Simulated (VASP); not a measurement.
# La2TaO5 (P4/mmm) in VASP: single point with PBE

Aim: the single point of La2TaO5 with PBE.

Program: VASP 6.6.1. These are calculated values, not measurements. Logs are shortened: lines on timing, memory, paths and dates and some standing lists are left out, and cuts for length are marked.

## Step 1: The cell of the first run

The structure is tetragonal, space group P4/mmm (No. 123). The conventional cell has a = 5.030 Å, b = 5.030 Å, c = 6.267 Å, α = 90.00°, β = 90.00°, γ = 90.00°. Within 3.2 Å of La (site symmetry 4mm) lie 4 O at 2.32 Å and 2 La at 3.07 to 3.20 Å. Within 4.1 Å of Ta (site symmetry 4/mmm) lie 10 O at 3.13 to 3.63 Å and 8 La at 3.90 Å. Within 2.6 Å of O (site symmetry m2m) lie 5 O at 1.82 to 2.58 Å and 2 La at 2.32 Å. Within 2.4 Å of O (site symmetry 4/mmm) lie 4 O at 1.82 Å.

The cell was generated, and may not be a known phase.

## Step 2: Single point, PBE

Contents of INCAR:

```
ALGO     = Normal         # electronic algorithm
EDIFF    = 1E-6           # SCF threshold, eV
ENCUT    = 600            # plane-wave cutoff, eV
GGA      = PE             # functional
GGA_COMPAT= False        
ISIF     = 2              # what is computed and relaxed
ISMEAR   = 0              # smearing method
LASPH    = True           # aspherical terms in the spheres
LCHARG   = False          # write CHGCAR
LMAXMIX  = 6              # l up to which the mixer works
LREAL    = False          # projectors in reciprocal space
LWAVE    = False          # write WAVECAR
NBANDS   = 42             # bands
NELM     = 200            # most SCF steps
PREC     = Accurate       # precision mode
SIGMA    = 0.15           # smearing width, eV
```

Contents of KPOINTS:

```
k-points
0
Gamma
  3 3 2
```

Contents of POSCAR:

```
La2TaO5
1.0
    5.0303236298      0.0000000000      0.0000000000
    0.0000000000      5.0303236298      0.0000000000
    0.0000000000      0.0000000000      6.2669625574
La Ta O
2 1 5
Direct
    0.0000000000      0.0000000000      0.2449562661
    0.0000000000      0.0000000000      0.7550437339
    0.5000000000      0.5000000000      0.5000000000
    0.2437344672      0.2437344672      0.0000000000
    0.7562655328      0.7562655328      0.0000000000
    0.2437344672      0.7562655328      0.0000000000
    0.7562655328      0.2437344672      0.0000000000
    0.5000000000      0.5000000000      0.0000000000
```

Potentials or basis: VASP PAW PBE potentials, release 64 (La, Ta_pv, O).

Command:

```console
cat potpaw_PBE.64/La/POTCAR potpaw_PBE.64/Ta_pv/POTCAR potpaw_PBE.64/O/POTCAR > POTCAR
mpirun -np 1 vasp_std > vasp.out
```

OUTCAR:

```text
EDIFF = 1E-6
   ENCUT = 600
   GGA = PE
   ISIF = 2
   ISMEAR = 0
   LASPH = True
   LREAL = False
   NELM = 200
   PREC = Accurate

 ion  position               nearest neighbor table
   1  0.000  0.000  0.245-   4 2.32   5 2.32   6 2.32   7 2.32   2 3.07   2 3.20
   2  0.000  0.000  0.755-   4 2.32   5 2.32   6 2.32   7 2.32   1 3.07   1 3.20
   3  0.500  0.500  0.500-
   4  0.244  0.244  0.000-   8 1.82   2 2.32   1 2.32
   5  0.756  0.756  0.000-   8 1.82   2 2.32   1 2.32
   6  0.244  0.756  0.000-   8 1.82   2 2.32   1 2.32
   7  0.756  0.244  0.000-   8 1.82   2 2.32   1 2.32
   8  0.500  0.500  0.000-   4 1.82   5 1.82   6 1.82   7 1.82

  LATTYP: Found a simple tetragonal cell.
 ALAT       =     5.0303236298
 C/A-ratio  =     1.2458368524

  Lattice vectors:

 A1 = (   5.0303236298,   0.0000000000,   0.0000000000)
 A2 = (   0.0000000000,   5.0303236298,   0.0000000000)
 A3 = (   0.0000000000,   0.0000000000,   6.2669625574)

Analysis of symmetry for initial positions (statically):
=====================================================================
 Subroutine PRICEL returns:
 Original cell was already a primitive cell.

 Routine SETGRP: Setting up the symmetry group for a
 simple tetragonal supercell.

 Subroutine GETGRP returns: Found 16 space group operations
 (whereof 16 operations were pure point group operations)
 out of a pool of 16 trial point group operations.

The static configuration has the point symmetry D_4h.

Analysis of symmetry for dynamics (positions and initial velocities):
=====================================================================
 Subroutine PRICEL returns:
 Original cell was already a primitive cell.

 Routine SETGRP: Setting up the symmetry group for a
 simple tetragonal supercell.

 Subroutine GETGRP returns: Found 16 space group operations
 (whereof 16 operations were pure point group operations)
 out of a pool of 16 trial point group operations.

The dynamic configuration has the point symmetry D_4h.

 Subroutine INISYM returns: Found 16 space group operations
 (whereof 16 operations are pure point group operations),
 and found     1 'primitive' translations

----------------------------------------------------------------------------------------

                                     Primitive cell

  volume of cell :     158.5802

  direct lattice vectors                    reciprocal lattice vectors
     5.030323630  0.000000000  0.000000000     0.198794367  0.000000000  0.000000000
     0.000000000  5.030323630  0.000000000     0.000000000  0.198794367  0.000000000
     0.000000000  0.000000000  6.266962557     0.000000000  0.000000000  0.159566934

  length of vectors
     5.030323630  5.030323630  6.266962557     0.198794367  0.198794367  0.159566934

  position of ions in fractional coordinates (direct lattice)
     0.000000000  0.000000000  0.244956266
     0.000000000  0.000000000  0.755043734
     0.500000000  0.500000000  0.500000000
     0.243734467  0.243734467  0.000000000
     0.756265533  0.756265533  0.000000000
     0.243734467  0.756265533  0.000000000
     0.756265533  0.243734467  0.000000000
     0.500000000  0.500000000  0.000000000

  ion indices of the primitive-cell ions
   primitive index   ion index
                 1           1
                 2           2
                 3           3
                 4           4
                 5           5
                 6           6
                 7           7
                 8           8

----------------------------------------------------------------------------------------

 KPOINTS: k-points

Automatic generation of k-mesh.
 Grid dimensions read from file:
 generate k-points for:    3    3    2

 Generating k-lattice:

  Cartesian coordinates                     Fractional coordinates (reciprocal lattice)
     0.066264789  0.000000000  0.000000000     0.333333333  0.000000000  0.000000000
     0.000000000  0.066264789  0.000000000     0.000000000  0.333333333  0.000000000
     0.000000000  0.000000000  0.079783467     0.000000000  0.000000000  0.500000000

  Length of vectors
     0.066264789  0.066264789  0.079783467

  Shift w.r.t. Gamma in fractional coordinates (k-lattice)
     0.000000000  0.000000000  0.000000000

 Subroutine IBZKPT returns following result:
 ===========================================

 Found      6 irreducible k-points:

 Following reciprocal coordinates:
            Coordinates               Weight
  0.000000  0.000000  0.000000      1.000000
  0.333333  0.000000  0.000000      4.000000
  0.333333  0.333333  0.000000      4.000000
  0.000000  0.000000  0.500000      1.000000
  0.333333  0.000000  0.500000      4.000000
  0.333333  0.333333  0.500000      4.000000
   k-points           NKPTS =      6   k-points in BZ     NKDIM =      6   number of bands    NBANDS=     42
   number of dos      NEDOS =    301   number of ions     NIONS =      8
   total plane-waves  NPLWV =  80000
   dimension x,y,z NGX =    40 NGY =   40 NGZ =   50
   dimension x,y,z NGXF=    80 NGYF=   80 NGZF=  100
   ions per type =               2   1   5
   NGX,Y,Z   is equivalent  to a cutoff of  13.22, 13.22, 13.26 a.u.
   NGXF,Y,Z  is equivalent  to a cutoff of  26.44, 26.44, 26.53 a.u.
 SYSTEM =  unknown system
   PREC   = accura    normal or accurate (medium, high low for compatibility)
   ISTART =      0    job   : 0-new  1-cont  2-samecut
   ICHARG =      2    charge: 1-file 2-atom 10-const
   ISPIN  =      1    spin polarized calculation?
   LNONCOLLINEAR =      F non collinear calculations
   LSORBIT =      F    spin-orbit coupling
   LASPH  =      T    aspherical Exc in radial PAW
   ENCUT  =  600.0 eV  44.10 Ry    6.64 a.u.  10.05 10.05 12.52*2*pi/ulx,y,z
   NELM   =    200;   NELMIN=  2; NELMDL= -5     # of ELM steps
   EDIFF  = 0.1E-05   stopping-criterion for ELM
   LREAL  =      F    real-space projection
   EDIFFG = 0.1E-04   stopping-criterion for IOM
   NSW    =      0    number of steps for IOM
   IBRION =     -1    ionic relax: 0-MD 1-quasi-New 2-CG
   NFREE  =      0    steps in history (QN), initial steepest desc. (CG)
   ISIF   =      2    stress and relaxation
   ISYM   =      2    0-nonsym 1-usesym 2-fastsym
   POTIM  = 0.5000    time-step for ionic-motion
   TEBEG  =    0.0;   TEEND  =   0.0 temperature during run
   PSTRESS=    0.0 pullay stress
   NELECT =      63.0000    total number of electrons
   NUPDOWN=      -1.0000    fix difference up-down
   EMIN   =  10.00;   EMAX   =-10.00  energy-range for DOS
   EFERMI =   0.00;   METHOD = LEGACY
   ISMEAR =     0;   SIGMA  =   0.15  broadening in eV -4-tet -1-fermi 0-gaus
   EFERMI_NEDOS =   21; number of points for ismear=-14 and -15
   IALGO  =     38    algorithm
   IMIX   =      4    mixing-type and parameters
     AMIX     =   0.40;   BMIX     =  1.00
     AMIX_MAG =   1.60;   BMIX_MAG =  1.00
  volume/ion in A,a.u.               =      19.82       133.77
  Fermi-wavevector in a.u.,A,eV,Ry     =   1.203479  2.274246 19.706174  1.448363
  Thomas-Fermi vector in A             =   2.339232
   LORBIT       =      0    0 simple, 1 ext, 2 COOP (PROOUT), +10 PAW based schemes
   GGA     = PE    functional components
   LHFCALC =     F    Hartree Fock is set to
   AEXX    =    0.0000 exact exchange contribution
   IVDW    =     0    specifies the selected vdW correction
   LEPSILON=     F    determine dielectric tensor
   LRPA    =     F    only Hartree local field effects (RPA)
 non-spin polarized calculation
 Gauss-broadening in eV      SIGMA  =   0.15
  energy-cutoff  :      600.00
  volume of cell :      158.58
 maximum number of plane-waves:      5314
   NGX = 21   NGY = 21   NGZ = 25

 number of electron      62.9999988 magnetization

 Free energy of the ion-electron system (eV)
  ---------------------------------------------------
  ext. energy  EPLUGINS =         0.00000000
  ---------------------------------------------------
  free energy    TOTEN  =       -45.30287450 eV

  energy without entropy =      -45.06808959  energy(sigma->0) =      -45.18548204

 E-fermi :   3.9890     XC(G=0):  -9.4566

 val. band max:        3.9875688117   @ k =   0.3333   0.3333   0.5000
 cond. band min:       4.0424860184   @ k =   0.3333   0.3333   0.5000
 fundamental gap:      0.0549172067
 Fermi energy:         3.9890071114

 k-point     1 :       0.0000    0.0000    0.0000
  band No.  band energies     occupation
      1     -32.2595      2.00000
      2     -31.4627      2.00000
      3     -31.4627      2.00000
      4     -27.9311      2.00000
      5     -27.4067      2.00000
      6     -16.5863      2.00000
[... 34 lines left out ...]
     41       7.0449      0.00000
     42       7.1181      0.00000

 k-point     2 :       0.3333    0.0000    0.0000
  band No.  band energies     occupation
      1     -32.2595      2.00000
      2     -31.4633      2.00000
      3     -31.4626      2.00000
      4     -27.9290      2.00000
      5     -27.4059      2.00000
      6     -16.4403      2.00000
[... 34 lines left out ...]
     41       6.8783      0.00000
     42       6.9958      0.00000

 k-point     3 :       0.3333    0.3333    0.0000
  band No.  band energies     occupation
      1     -32.2594      2.00000
      2     -31.4632      2.00000
      3     -31.4632      2.00000
      4     -27.9274      2.00000
      5     -27.4050      2.00000
      6     -16.2642      2.00000
[... 34 lines left out ...]
     41       6.9026      0.00000
     42       7.0497      0.00000

 k-point     4 :       0.0000    0.0000    0.5000
  band No.  band energies     occupation
      1     -32.2596      2.00000
      2     -31.4627      2.00000
      3     -31.4627      2.00000
      4     -27.7518      2.00000
      5     -27.6089      2.00000
      6     -16.4882      2.00000
[... 34 lines left out ...]
     41       6.5252      0.00000
     42       7.0444      0.00000

 k-point     5 :       0.3333    0.0000    0.5000
  band No.  band energies     occupation
      1     -32.2595      2.00000
      2     -31.4633      2.00000
      3     -31.4626      2.00000
      4     -27.7501      2.00000
      5     -27.6076      2.00000
      6     -16.4003      2.00000
[... 34 lines left out ...]
     41       6.8673      0.00000
     42       7.0305      0.00000

 k-point     6 :       0.3333    0.3333    0.5000
  band No.  band energies     occupation
      1     -32.2595      2.00000
      2     -31.4632      2.00000
      3     -31.4632      2.00000
      4     -27.7485      2.00000
      5     -27.6067      2.00000
      6     -16.2447      2.00000
[... 34 lines left out ...]
     41       6.9159      0.00000
     42       6.9480      0.00000

------------------------ aborting loop because EDIFF is reached ----------------------------------------

  FORCE on cell =-STRESS in cart. coord.  units (eV):
  Direction    XX          YY          ZZ          XY          YZ          ZX
  --------------------------------------------------------------------------------------
  -------------------------------------------------------------------------------------
  Total       -0.0493821     -0.0493821     -0.2634910      0.0000000      0.0000000      0.0000000
  in kB       -0.4989205     -0.4989205     -2.6621191      0.0000000      0.0000000      0.0000000
  external PRESSURE =      -1.2199867 kB  Pullay stress =       0.0000000 kB

 VOLUME and BASIS-vectors are now :
 -----------------------------------------------------------------------------
  energy-cutoff  :      600.00
  volume of cell :      158.58
      direct lattice vectors                 reciprocal lattice vectors
     5.030323630  0.000000000  0.000000000     0.198794367  0.000000000  0.000000000
     0.000000000  5.030323630  0.000000000     0.000000000  0.198794367  0.000000000
     0.000000000  0.000000000  6.266962557     0.000000000  0.000000000  0.159566934

 POSITION                                       TOTAL-FORCE (eV/Angst)
 -----------------------------------------------------------------------------------
      0.00000      0.00000      1.53513         0.000000     -0.000000     -0.001799
      0.00000      0.00000      4.73183         0.000000      0.000000      0.001799
      2.51516      2.51516      3.13348         0.000000      0.000000      0.000000
      1.22606      1.22606      0.00000        -0.007231     -0.007231      0.000000
      3.80426      3.80426      0.00000         0.007231      0.007231      0.000000
      1.22606      3.80426      0.00000        -0.007231      0.007231     -0.000000
      3.80426      1.22606      0.00000         0.007231     -0.007231      0.000000
      2.51516      2.51516      0.00000         0.000000      0.000000      0.000000
 -----------------------------------------------------------------------------------
    total drift:                                0.000000      0.000000      0.000000

  FREE ENERGIE OF THE ION-ELECTRON SYSTEM (eV)
  ---------------------------------------------------
  free  energy   TOTEN  =       -45.3028744973 eV

  energy  without entropy=      -45.0680895925  energy(sigma->0) =      -45.18548204
```

Wall time 1.7 min (1 thread of Intel Xeon 8481C, shared host); peak memory 0.29 GiB.

Results:

```
Free energy            : -45.3029 eV
Pressure               : -0.1 GPa
Largest force          : 0.010 eV/Å
Band gap on the k mesh : zero (an odd number of electrons rules out a gap without spin polarisation)
```

Forces in eV/Å, atoms in the order of the input:
```
La   0.000  0.000 -0.002
La   0.000  0.000  0.002
Ta   0.000  0.000  0.000
O   -0.007 -0.007  0.000
O    0.007  0.007  0.000
O   -0.007  0.007  0.000
O    0.007 -0.007  0.000
O    0.000  0.000  0.000
```

Levels at points of the mesh, in eV from the Fermi level:
```csv
k point,band 29,band 30,band 31,band 32,band 33,band 34
"(0.00, 0.00, 0.00)",-1.02,-0.49,-0.06,0.19,0.25,0.25
"(0.00, 0.00, 0.50)",-0.98,-0.69,0.14,0.21,0.21,0.48
```

Caveat: the k points lie up to 0.50 Å⁻¹ apart, too coarse for converged energies and pressures of a metal; spin-orbit coupling is left out, which moves the levels of the heavy elements; an odd number of electrons without spin polarisation forces a metal; a magnetic or distorted state may lie lower.

The gap in the log of VASP goes by the Fermi energy; the results here count the filled bands.